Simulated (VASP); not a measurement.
PbO:

```xyz
4
Lattice="3.9744 0.0000 0.0000 0.0000 3.9744 0.0000 0.0000 0.0000 5.0220" Properties=species:S:1:pos:R:3 pbc="T T T"
Pb    0.0000    1.9872    1.1807
Pb    1.9872    0.0000    3.8413
O     0.0000    0.0000    0.0000
O     1.9872    1.9872    0.0000
```

* Program: VASP 6.6.1
* Task: relaxation of the atoms
* Functional: PBE
* Potentials or basis: VASP PAW PBE potentials, release 64 (Pb_d, O)
* Cutoff: 520 eV
* k mesh: 6 × 6 × 5
* Occupations: fermi-dirac, width 0.02 eV
* Spin: no spin polarisation

At the start: pressure 4.9 GPa; volume 19.83 Å³/atom.

Q: Where does the relaxation end?

A: Over 3 steps the energy falls by 3.6 meV/atom at a fixed cell; space group P4/nmm (No. 129, to 0.1 Å) before and after.

Step by step:
| step | energy change (eV) | largest force (eV/Å) | pressure (GPa) |
| --- | --- | --- | --- |
| 1 | 0.0000 | 0.4952 | 4.95 |
| 2 | -0.0139 | 0.0850 | 3.64 |
| 3 | -0.0143 | 0.0007 | 3.36 |

Final structure:
```cif
data_structure
_symmetry_space_group_name_H-M 'P 1'
_symmetry_Int_Tables_number 1
_cell_length_a 3.9744
_cell_length_b 3.9744
_cell_length_c 5.0220
_cell_angle_alpha 90.000
_cell_angle_beta 90.000
_cell_angle_gamma 90.000
_cell_volume 79.33
loop_
_atom_site_label
_atom_site_type_symbol
_atom_site_fract_x
_atom_site_fract_y
_atom_site_fract_z
_atom_site_occupancy
Pb1 Pb 0.00000 0.50000 0.24084 1
Pb2 Pb 0.50000 0.00000 0.75916 1
O1 O 0.00000 0.00000 0.00000 1
O2 O 0.50000 0.50000 0.00000 1
```

Timing: the PBE relaxation behind this (4 atoms in its input) took 2.2 min of wall time on one MPI rank of Intel Xeon (Emerald Rapids). Command: `mpirun -np 1 vasp_std > vasp.out`. The host was shared, so the time is rough.
